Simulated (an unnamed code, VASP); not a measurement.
## SbAs in VASP and in the unnamed code

```
Sb As
1.0
     2.03505    1.17494    3.58096
    -2.03505    1.17494    3.58096
     0.00000   -2.34987    3.58096
Sb As
1 1
Direct
  0.23168 0.23168 0.23168
  0.76832 0.76832 0.76832
```

Alike in both runs: functional BLYP; dispersion D3(BJ); k mesh 6 × 6 × 6; occupations fermi-dirac, width 0.1 eV; no spin polarisation.

The unnamed code relaxed the structure, and its values are those at the end. VASP's run is a single point on that final structure, the one shown.

|  | VASP | unnamed code |
| --- | --- | --- |
| version | VASP 6.6.1 | unnamed code |
| potentials or method | VASP PAW PBE potentials, release 64 (Sb, As), cutoff 500 eV | plane waves, PAW |
| valence electrons in the cell | 10 | 30 |

The unnamed code gave:

```
pressure (GPa)                     : 0.0
rms of the force components (eV/Å) : 0.001
```

**Question.** What did VASP give for the same quantities?

**Answer.** Pressure (GPa): 0.4; rms of the force components (eV/Å): 0.037.

VASP's potentials were made for PBE, not for BLYP. VASP's potentials hold 10 valence electrons a cell and the unnamed code's 30, so a difference there can come from the potentials and not from the codes.

Spin-orbit coupling is off throughout.
